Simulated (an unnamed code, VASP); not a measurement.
**One calculation of Si2Au, two programs**

The input INCAR:

```
SYSTEM = Si2Au
PREC = Accurate
ENCUT = 600
EDIFF = 1E-6
ISMEAR = 0
SIGMA = 0.1
LREAL = .False.
LASPH = .True.
NELM = 60
ALGO = Normal
ISIF = 3
LWAVE = .False.
LCHARG = .False.
GGA = PE
IBRION = 2
NSW = 90
EDIFFG = -0.04
```

The input KPOINTS:

```
Automatic mesh
0
Gamma
  6 6 6
  0 0 0
```

Contents of POSCAR:

```
Si2Au
1.0
   -2.1556146104      2.1556146104      5.4183665531
    2.1556146104     -2.1556146104      5.4183665531
    2.1556146104      2.1556146104     -5.4183665531
Si Au
4 2
Direct
    0.2066000000      0.2066000000      0.0000000000
    0.9566000000      0.4566000000      0.5000000000
    0.5434000000      0.0434000000      0.5000000000
    0.7934000000      0.7934000000      0.0000000000
    0.0000000000      0.0000000000      0.0000000000
    0.7500000000      0.2500000000      0.5000000000
```

Input for the unnamed code:

```yaml
crystal:
  lattice:
    - [-2.1556146104, 2.1556146104, 5.4183665531]
    - [2.1556146104, -2.1556146104, 5.4183665531]
    - [2.1556146104, 2.1556146104, -5.4183665531]
  atoms:
    - { symbol: Si, position: [0.2066, 0.2066, 0.0] }
    - { symbol: Si, position: [0.9566, 0.4566, 0.5] }
    - { symbol: Si, position: [0.5434, 0.0434, 0.5] }
    - { symbol: Si, position: [0.7934, 0.7934, 0.0] }
    - { symbol: Au, position: [0.0, 0.0, 0.0] }
    - { symbol: Au, position: [0.75, 0.25, 0.5] }
basis:
  ecutwfc: 420
kpoints:
  mp_grid: { grid: [6, 6, 6] }
hamiltonian:
  xc: pbe
scf:
  occupations: { method: gaussian, width: 0.1 }
  lower_state_search: "off"
output:
  forces: true
  stress: true
  eigenvalues: true
relax:
  adjacent_minimum: "off"
  f_tol: 0.04
  max_steps: 70
  cell: { stress_tol: 0.4 }
```

Alike in both runs: task relaxation of cell and atoms; functional PBE; k mesh 6 × 6 × 6; occupations gaussian, width 0.1 eV; no spin polarisation.

|  | VASP | unnamed code |
| --- | --- | --- |
| version | VASP 6.6.1 | unnamed code |
| potentials or method | VASP PAW PBE potentials, release 64 (Si, Au), cutoff 600 eV | scalar-relativistic, plane waves, PAW |
| valence electrons in the cell | 38 | 54 |

The unnamed code gave:

```
gap on the k mesh at the Fermi level, each at its own relaxed structure (eV)  : none
relaxed volume (Å³/atom)                                                      : 24.35
relaxed length of the cell vector where the two differ most in proportion (Å) : 8.191
```

Problem. Estimate VASP's values.

Solution. gap on the k mesh at the Fermi level, each at its own relaxed structure (eV): none; relaxed volume (Å³/atom): 24.34; relaxed length of the cell vector where the two differ most in proportion (Å): 8.184.

A gap of «none» marks a metal or a gap that the smearing closes. VASP's potentials hold 38 valence electrons a cell and the unnamed code's 54, so a difference there can come from the potentials and not from the codes.

Neither program's run includes spin-orbit coupling. Noted on VASP's run: the volume moved by over 15 %.

Time and hardware:

- unnamed code: 118 s of wall time on 1 thread of an Arm Neoverse V2, started by `dft run input.yaml --threads 1 --pin off --max-ram 2560MiB --backend cpu --events-out ev --progress --plain --runs-dir out`.

Each time is that of a single run on a host shared with other jobs, which can slow it. The unnamed code's time covers its whole relaxation, of 15 steps. The unnamed code was a development build. These times show the scale of the cost.
